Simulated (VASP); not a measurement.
# FeO (Fm-3m) in VASP: notebook

FeO is run at these levels: PBEsol+U; tasks: electric field gradients, single point.

Program: VASP 6.6.1. These are calculated values, not measurements. Logs are shortened: lines on timing, memory, paths and dates and some standing lists are left out, and cuts for length are marked.

**1. The cell of the first run**

It takes space group Fm-3m (No. 225, cubic). Conventional cell: a = 4.311 Å, b = 4.311 Å, c = 4.311 Å, α = 90.00°, β = 90.00°, γ = 90.00°. Within 2.9 Å of Fe (site symmetry m-3m) lie 6 O at 2.16 Å. O (site symmetry m-3m) has 6 Fe at 2.16 Å within 2.9 Å.

**2. Electric field gradients, PBEsol+U, collinear spin, ferromagnetic start**

File INCAR:

```
SYSTEM = FeO
PREC = Accurate
ENCUT = 520
EDIFF = 1E-8
ISMEAR = -1
SIGMA = 0.02
LREAL = .False.
LASPH = .True.
NELM = 200
ALGO = Normal
ISIF = 2
LWAVE = .False.
LCHARG = .False.
ISPIN = 2
MAGMOM = 4 0
LORBIT = 11
LMAXMIX = 4
LDAU = .True.
LDAUTYPE = 2
LDAUL = 2 -1
LDAUU = 4 0
LDAUJ = 0 0
LDAUPRINT = 1
GGA = PS
LEFG = .True.
NBANDS = 18
GGA_COMPAT = .False.
```

File KPOINTS:

```
regular mesh
0
Gamma
  6 6 6
  0 0 0
```

File POSCAR:

```
FeO
1.0
    0.0000000000      2.1554000000      2.1554000000
    2.1554000000      0.0000000000      2.1554000000
    2.1554000000      2.1554000000      0.0000000000
Fe O
1 1
Direct
    0.0000000000      0.0000000000      0.0000000000
    0.5000000000      0.5000000000      0.5000000000
```

Potentials or basis: VASP PAW PBE potentials, release 64 (Fe, O).

Run with:

```bash
$ cat potpaw_PBE.64/Fe/POTCAR potpaw_PBE.64/O/POTCAR > POTCAR
$ mpirun -np 1 vasp_std > vasp.out
```

OUTCAR:

```text
SYSTEM = FeO
   PREC = Accurate
   ENCUT = 520
   EDIFF = 1E-8
   ISMEAR = -1
   LREAL = .False.
   LASPH = .True.
   NELM = 200
   ISIF = 2
   ISPIN = 2
   LORBIT = 11
   GGA = PS

 ion  position               nearest neighbor table
   1  0.000  0.000  0.000-   2 2.16   2 2.16   2 2.16   2 2.16   2 2.16   2 2.16
   2  0.500  0.500  0.500-   1 2.16   1 2.16   1 2.16   1 2.16   1 2.16   1 2.16

  LATTYP: Found a face centered cubic cell.
 ALAT       =     4.3108000000

  Lattice vectors:

 A1 = (   0.0000000000,   2.1554000000,   2.1554000000)
 A2 = (   2.1554000000,   0.0000000000,   2.1554000000)
 A3 = (   2.1554000000,   2.1554000000,   0.0000000000)

Analysis of symmetry for initial positions (statically):
=====================================================================
 Subroutine PRICEL returns:
 Original cell was already a primitive cell.

 Routine SETGRP: Setting up the symmetry group for a
 face centered cubic supercell.

 Subroutine GETGRP returns: Found 48 space group operations
 (whereof 48 operations were pure point group operations)
 out of a pool of 48 trial point group operations.

The static configuration has the point symmetry O_h .

Analysis of symmetry for dynamics (positions and initial velocities):
=====================================================================
 Subroutine PRICEL returns:
 Original cell was already a primitive cell.

 Routine SETGRP: Setting up the symmetry group for a
 face centered cubic supercell.

 Subroutine GETGRP returns: Found 48 space group operations
 (whereof 48 operations were pure point group operations)
 out of a pool of 48 trial point group operations.

The dynamic configuration has the point symmetry O_h .

Analysis of structural, dynamic, and magnetic symmetry:
=====================================================================
 Subroutine PRICEL returns:
 Original cell was already a primitive cell.

 Routine SETGRP: Setting up the symmetry group for a
 face centered cubic supercell.

 Subroutine GETGRP returns: Found 48 space group operations
 (whereof 48 operations were pure point group operations)
 out of a pool of 48 trial point group operations.

The overall configuration has the point symmetry O_h .

 Subroutine INISYM returns: Found 48 space group operations
 (whereof 48 operations are pure point group operations),
 and found     1 'primitive' translations

----------------------------------------------------------------------------------------

                                     Primitive cell

  volume of cell :      20.0269

  direct lattice vectors                    reciprocal lattice vectors
     0.000000000  2.155400000  2.155400000    -0.231975503  0.231975503  0.231975503
     2.155400000  0.000000000  2.155400000     0.231975503 -0.231975503  0.231975503
     2.155400000  2.155400000  0.000000000     0.231975503  0.231975503 -0.231975503

  length of vectors
     3.048195912  3.048195912  3.048195912     0.401793358  0.401793358  0.401793358

  position of ions in fractional coordinates (direct lattice)
     0.000000000  0.000000000  0.000000000
     0.500000000  0.500000000  0.500000000

  ion indices of the primitive-cell ions
   primitive index   ion index
                 1           1
                 2           2

----------------------------------------------------------------------------------------

 KPOINTS: regular mesh

Automatic generation of k-mesh.
 Grid dimensions read from file:
 generate k-points for:    6    6    6

 Generating k-lattice:

  Cartesian coordinates                     Fractional coordinates (reciprocal lattice)
    -0.038662584  0.038662584  0.038662584     0.166666667  0.000000000  0.000000000
     0.038662584 -0.038662584  0.038662584     0.000000000  0.166666667  0.000000000
     0.038662584  0.038662584 -0.038662584     0.000000000  0.000000000  0.166666667

  Length of vectors
     0.066965560  0.066965560  0.066965560

  Shift w.r.t. Gamma in fractional coordinates (k-lattice)
     0.000000000  0.000000000  0.000000000

 Subroutine IBZKPT returns following result:
 ===========================================

 Found     16 irreducible k-points:

[... 56 lines left out ...]
     AMIX_MAG =   1.60;   BMIX_MAG =  1.00
  volume/ion in A,a.u.               =      10.01        67.57
  Fermi-wavevector in a.u.,A,eV,Ry     =   1.452935  2.745650 28.722187  2.111021
  Thomas-Fermi vector in A             =   2.570260
   LORBIT       =     11    0 simple, 1 ext, 2 COOP (PROOUT), +10 PAW based schemes
 LDA+U is selected, type is set to LDAUTYPE =  2
   angular momentum for each species LDAUL =     2   -1
   U (eV)           for each species LDAUU =   4.0  0.0
   J (eV)           for each species LDAUJ =   0.0  0.0
   GGA     = PS    functional components
   LHFCALC =     F    Hartree Fock is set to
   AEXX    =    0.0000 exact exchange contribution
   IVDW    =     0    specifies the selected vdW correction
   LEPSILON=     F    determine dielectric tensor
   LRPA    =     F    only Hartree local field effects (RPA)
 spin polarized calculation
  energy-cutoff  :      520.00
  volume of cell :       20.03
 maximum number of plane-waves:       548
 NGX is ok and might be reduce to    24

atom =   1  type =  1  l = 2

 onsite density matrix

spin component  1

  0.9672  0.0000 -0.0000 -0.0000 -0.0000
  0.0000  0.9672 -0.0000  0.0000  0.0000
 -0.0000 -0.0000  1.0156  0.0000 -0.0000
 -0.0000  0.0000  0.0000  0.9672 -0.0000
 -0.0000  0.0000 -0.0000 -0.0000  1.0156

spin component  2

  0.3120  0.0000 -0.0000  0.0000  0.0000
  0.0000  0.3120 -0.0000 -0.0000 -0.0000
 -0.0000 -0.0000  0.1138 -0.0000 -0.0000
  0.0000 -0.0000 -0.0000  0.3120  0.0000
  0.0000 -0.0000 -0.0000  0.0000  0.1138

 occupancies and eigenvectors

  o =  0.1138  v =  0.0000  0.0000  0.0000  0.0000  0.0000  0.0000 -0.0000 -1.0000  0.0000 -0.0043      0.0000  0.0000  0.0000  0.0000  0.0000  0.0000  0.0000  0.0000  0.0000  0.0000
  o =  0.1138  v =  0.0000  0.0000  0.0000  0.0000  0.0000  0.0000  0.0000  0.0043 -0.0000 -1.0000      0.0000  0.0000  0.0000  0.0000  0.0000  0.0000  0.0000  0.0000  0.0000  0.0000
  o =  0.3120  v =  0.0000  0.0000  0.0000  0.0000  0.0000  1.0000  0.0000  0.0000  0.0000  0.0000      0.0000  0.0000  0.0000  0.0000  0.0000  0.0000  0.0000  0.0000  0.0000  0.0000
  o =  0.3120  v =  0.0000  0.0000  0.0000  0.0000  0.0000  0.0000  0.0091 -0.0000  1.0000 -0.0000      0.0000  0.0000  0.0000  0.0000  0.0000  0.0000  0.0000  0.0000  0.0000  0.0000
  o =  0.3120  v =  0.0000  0.0000  0.0000  0.0000  0.0000  0.0000 -1.0000  0.0000  0.0091 -0.0000      0.0000  0.0000  0.0000  0.0000  0.0000  0.0000  0.0000  0.0000  0.0000  0.0000
  o =  0.9672  v =  0.0000  0.4518  0.0000  0.8921 -0.0000  0.0000  0.0000  0.0000  0.0000  0.0000      0.0000  0.0000  0.0000  0.0000  0.0000  0.0000  0.0000  0.0000  0.0000  0.0000
  o =  0.9672  v =  0.0000 -0.8921 -0.0000  0.4518 -0.0000  0.0000  0.0000  0.0000  0.0000  0.0000      0.0000  0.0000  0.0000  0.0000  0.0000  0.0000  0.0000  0.0000  0.0000  0.0000
  o =  0.9672  v =  1.0000  0.0000  0.0000  0.0000  0.0000  0.0000  0.0000  0.0000  0.0000  0.0000      0.0000  0.0000  0.0000  0.0000  0.0000  0.0000  0.0000  0.0000  0.0000  0.0000
  o =  1.0156  v =  0.0000 -0.0000 -0.0211  0.0000  0.9998  0.0000  0.0000  0.0000  0.0000  0.0000      0.0000  0.0000  0.0000  0.0000  0.0000  0.0000  0.0000  0.0000  0.0000  0.0000
  o =  1.0156  v =  0.0000  0.0000 -0.9998  0.0000 -0.0211  0.0000  0.0000  0.0000  0.0000  0.0000      0.0000  0.0000  0.0000  0.0000  0.0000  0.0000  0.0000  0.0000  0.0000  0.0000

 number of electron      13.9999999 magnetization       4.0092582

 Free energy of the ion-electron system (eV)
  ---------------------------------------------------
  ext. energy  EPLUGINS =         0.00000000
  ---------------------------------------------------
  free energy    TOTEN  =       -13.84723900 eV

  energy without entropy =      -13.84412063  energy(sigma->0) =      -13.84567982

 E-fermi :   6.6000     XC(G=0): -12.4006

 val. band max:        6.5875387412   @ k =  -0.3333   0.3333   0.1667
 cond. band min:       6.6353470546   @ k =   0.3333   0.0000   0.0000
 fundamental gap:      0.0478083135
 Fermi energy:         6.6000205399

 spin component 1

 k-point     1 :       0.0000    0.0000    0.0000
  band No.  band energies     occupation
      1     -14.4086      1.00000
      2       0.1123      1.00000
      3       0.1123      1.00000
      4       0.1729      1.00000
      5       0.1729      1.00000
      6       0.1729      1.00000
[... 312 lines left out ...]
      4      -0.9933      1.00000
      5       0.9397      1.00000
      6       1.1539      1.00000
[... 10 lines left out ...]
     17      33.2103      0.00000
     18      35.5709      0.00000
 Fermi energy:         6.6000205399

 spin component 2

 k-point     1 :       0.0000    0.0000    0.0000
  band No.  band energies     occupation
      1     -14.0004      1.00000
      2       2.9002      1.00000
      3       2.9002      1.00000
      4       2.9002      1.00000
      5       5.8551      1.00000
      6       5.8554      1.00000
[... 313 lines left out ...]
      5       5.7067      1.00000
      6       7.0483      0.00000
[... 10 lines left out ...]
     17      35.8672      0.00000
     18      36.8847      0.00000

------------------------ aborting loop because EDIFF is reached ----------------------------------------

  FORCE on cell =-STRESS in cart. coord.  units (eV):
  Direction    XX          YY          ZZ          XY          YZ          ZX
  --------------------------------------------------------------------------------------
  -------------------------------------------------------------------------------------
  Total       -1.0308130     -1.0308130     -1.0308130     -0.0000000      0.0000000      0.0000000
  in kB      -82.4663591    -82.4663591    -82.4663591     -0.0000000      0.0000000      0.0000000
  external PRESSURE =     -82.4663591 kB  Pullay stress =       0.0000000 kB

 VOLUME and BASIS-vectors are now :
 -----------------------------------------------------------------------------
  energy-cutoff  :      520.00
  volume of cell :       20.03
      direct lattice vectors                 reciprocal lattice vectors
     0.000000000  2.155400000  2.155400000    -0.231975503  0.231975503  0.231975503
     2.155400000  0.000000000  2.155400000     0.231975503 -0.231975503  0.231975503
     2.155400000  2.155400000  0.000000000     0.231975503  0.231975503 -0.231975503

 POSITION                                       TOTAL-FORCE (eV/Angst)
 -----------------------------------------------------------------------------------
      0.00000      0.00000      0.00000        -0.000000     -0.000000     -0.000000
      2.15540      2.15540      2.15540         0.000000      0.000000      0.000000
 -----------------------------------------------------------------------------------
    total drift:                                0.000000     -0.000000      0.000000

  FREE ENERGIE OF THE ION-ELECTRON SYSTEM (eV)
  ---------------------------------------------------
  free  energy   TOTEN  =       -13.8472390039 eV

  energy  without entropy=      -13.8441206312  energy(sigma->0) =      -13.84567982

 Electric field gradients (V/A^2)
---------------------------------------------------------------------
 ion       V_xx      V_yy      V_zz      V_xy      V_xz      V_yz
---------------------------------------------------------------------
   1       0.000     0.000    -0.000    -0.001    -0.001    -0.001
   2       0.000     0.000     0.000    -0.002    -0.002    -0.002
---------------------------------------------------------------------

 Electric field gradients after diagonalization (V/A^2)
 (convention: |V_zz| > |V_xx| > |V_yy|)
----------------------------------------------------------------------
 ion       V_xx      V_yy      V_zz     asymmetry (V_yy - V_xx)/ V_zz
----------------------------------------------------------------------
   1       0.001     0.001    -0.002       0.000
   2       0.002     0.002    -0.004       0.000
----------------------------------------------------------------------

           NMR quadrupolar parameters

 Cq : quadrupolar parameter    Cq=e*Q*V_zz/h
 eta: asymmetry parameters     (V_yy - V_xx)/ V_zz
 Q  : nuclear electric quadrupole moment in mb (millibarn)
----------------------------------------------------------------------
 ion       Cq(MHz)       eta       Q (mb)
----------------------------------------------------------------------
   1      -0.000       0.000       1.000
   2      -0.000       0.000       1.000
----------------------------------------------------------------------

 total charge

# of ion       s       p       d       tot
------------------------------------------
    1        0.299   0.373   6.073   6.745
    2        1.548   3.437   0.000   4.985
--------------------------------------------------
tot          1.847   3.810   6.073  11.730

 magnetization (x)

# of ion       s       p       d       tot
------------------------------------------
    1        0.027   0.020   3.765   3.812
    2        0.023   0.184   0.000   0.207
--------------------------------------------------
tot          0.050   0.204   3.765   4.018
```

Run time: 27 s. Hardware: 1 thread of Intel Xeon 8481C, shared host; peak memory 0.15 GiB.

What came out:

* Free energy: -13.8472 eV
* Pressure: -8.2 GPa
* Band gap on the k mesh: zero (filled and empty bands overlap)
* Net moment: 4.01 μB per cell
* Site moments: Fe +3.81; O +0.21 μB
* Largest electric field gradient by atom: under 0.05 V/Å² on every atom
* Valence electrons inside the program's atomic spheres: Fe 6.75; O 4.99

Eigenvalues of the final occupation matrices:
```csv
site,spin,trace,eigenvalues
site 1 d,1,4.93,0.97 0.97 0.97 1.02 1.02
site 1 d,2,1.16,0.11 0.11 0.31 0.31 0.31
```

Caveat: the k points lie up to 0.42 Å⁻¹ apart, too coarse for converged energies and pressures of a metal; the PAW data sets were made with another functional, which shifts forces and pressure a little; a cell with one magnetic atom can't hold antiferromagnetic order, which such compounds often take. The state reached can hang on the start; a lower one may exist.

(Part 1 of 2 ends here.)

The gap in the log of VASP goes by the Fermi energy; the results here count the filled bands.